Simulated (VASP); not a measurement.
Here is a VASP 6.6.1 calculation.

INCAR

```
PREC = Accurate
ENCUT = 500
EDIFF = 1E-7
ISMEAR = 0
SIGMA = 0.15
LREAL = F
LASPH = T
NELM = 120
ALGO = Normal
ISIF = 3
LWAVE = F
LCHARG = F
GGA = PE
IBRION = 2
NSW = 36
EDIFFG = -0.08
GGA_COMPAT = F
NELMIN = 4
```

Contents of KPOINTS:

```
Automatic mesh
0
Gamma
  3 3 3
```

The input POSCAR:

```
MoH3
1.0
    4.5961557300      0.0000000000      0.0000000000
   -2.2980778700      3.9803876200      0.0000000000
    0.0000000000      0.0000000000      4.3883780600
H Mo
6 2
Direct
    0.4237603500      0.5762396500      0.5000000000
    0.4237603500      0.8475207100      0.5000000000
    0.1524792900      0.5762396500      0.5000000000
    0.5886670700      0.4113329300      0.0000000000
    0.5886670700      0.1773341400      0.0000000000
    0.8226658600      0.4113329300      0.0000000000
    0.0000000000      0.0000000000      0.7436069600
    0.0000000000      0.0000000000      0.2563930400
```

Potentials or basis: VASP PAW PBE potentials, release 64 (H, Mo_sv).

Launch:

```sh
$ cat potpaw_PBE.64/H/POTCAR potpaw_PBE.64/Mo_sv/POTCAR > POTCAR
$ mpirun -np 1 vasp_std > vasp.out
```

Predict the space group after relaxing (to 0.1 Å).

P6/mmm (No. 191).

Estimate the relaxed volume.

6.08 Å³/atom.

Predict the relaxed cell.

a = 3.232 Å, b = 3.232 Å, c = 5.377 Å, α = 90.00°, β = 90.00°, γ = 120.00°.

What does it give for the band gap on the k mesh?

Zero (bands 17 and 18 overlap by 1.44 eV).

Stress tensor (GPa, compression positive):
```
-0.51  0.00  0.00
 0.00 -0.51  0.00
 0.00  0.00  1.18
```

Caveat: the k points lie up to 0.75 Å⁻¹ apart in the final cell, too coarse for converged energies and pressures of a metal; the volume moved by over 15 % at a fixed basis, so the end points are rough.

The PBE cell relaxation behind this (8 atoms in its input) took 6.8 min of wall time on one MPI rank of Intel Xeon 8481C. The host was shared with other jobs.
